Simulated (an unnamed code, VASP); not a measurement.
# NbP: VASP beside the unnamed code

```
Nb P
1.0
    -3.34705    3.34705    0.00000
     3.34705    3.34705    0.00000
     1.67352   -1.67352   -5.71398
Nb P
4 4
Direct
  0.74997 0.50000 0.49993
  0.24997 0.00000 0.49993
  0.24997 0.25000 0.99993
  0.74997 0.75000 0.99993
  0.66741 0.00000 0.33481
  0.16741 0.50000 0.33481
  0.66741 0.25000 0.83481
  0.16741 0.75000 0.83481
```

Alike in both runs: task single point; functional PBE; k mesh 8 × 8 × 8; occupations gaussian, width 0.15 eV; no spin polarisation.

|  | VASP | unnamed code |
| --- | --- | --- |
| version | VASP 6.6.1 | unnamed code |
| potentials or method | VASP PAW PBE potentials, release 64 (Nb_sv, P) | scalar-relativistic, plane waves, PAW |
| plane-wave cutoff (eV) | 520 | 420 |
| valence electrons in the cell | 72 | 72 |

The unnamed code gave:

* gap on the k mesh at the Fermi level (eV): none
* pressure (GPa): 0.0

Problem. Estimate VASP's values.

Solution. gap on the k mesh at the Fermi level (eV): none; pressure (GPa): -0.4.

A gap of «none» marks a metal or a gap that the smearing closes. The functional is the same, so the differences come from potentials, cutoffs and numerics.

How long it took:

- unnamed code: 29 s of wall time on 2 threads of an Intel Xeon Platinum 8488C (Sapphire Rapids), started by `dft run input.yaml --threads 2 --pin off --max-ram 5120MiB --backend cpu --events-out ev --progress --plain --runs-dir out`.

Each time is that of a single run on a shared host, so it is rough. A time includes anything else that the run computed. The unnamed code was a development build. These times show the scale of the cost.
